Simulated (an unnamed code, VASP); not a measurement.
## Two plane-wave programs on ZrS2

```
S Zr
1.0
     6.35345    0.00000    0.00000
    -3.17673    5.50225    0.00000
     0.00000    0.00000   24.70000
S Zr
6 3
Direct
  0.66667 0.66667 0.57869
  0.33374 0.99959 0.57869
  0.00080 0.33368 0.57869
  0.33374 0.33301 0.69470
  0.00011 0.66665 0.69471
  0.66737 0.00028 0.69470
  0.33372 0.66664 0.63701
  0.00041 0.99997 0.63671
  0.66709 0.33333 0.63666
```

Alike in both runs: task single point; functional PBEsol; k mesh 6 × 6 × 1; occupations gaussian, width 0.04 eV; no spin polarisation.

|  | VASP | unnamed code |
| --- | --- | --- |
| version | VASP 6.6.1 | unnamed code |
| potentials or method | VASP PAW PBE potentials, release 64 (S, Zr_sv) | scalar-relativistic, plane waves, PAW |
| plane-wave cutoff (eV) | 520 | 420 |
| valence electrons in the cell | 72 | 72 |

VASP gave:

| Item | Value |
| --- | --- |
| gap on the k mesh at the Fermi level (eV) | 1.15 |
| least direct gap on the mesh (eV) | 1.60 |
| rms of the force components (eV/Å) | 0.015 |

Problem. What did the unnamed code give for the same quantities?

Solution. gap on the k mesh at the Fermi level (eV): 1.15; least direct gap on the mesh (eV): 1.59; rms of the force components (eV/Å): 0.018.

VASP's potentials were made for PBE, not for PBEsol. With one functional, cell and mesh, what is left measures potentials, basis and numerics.

Cost of the runs:

- unnamed code: 8.6 s of wall time on 8 threads of an Intel Xeon 6975P-C (Granite Rapids), started by `dft run input.yaml --threads 8 --pin off --max-ram 20480MiB --backend cpu --events-out ev --progress --plain --runs-dir out`.

Each run was timed once on a host shared with other jobs, which can slow it. A time includes anything else that the run computed. The unnamed code was a development build.
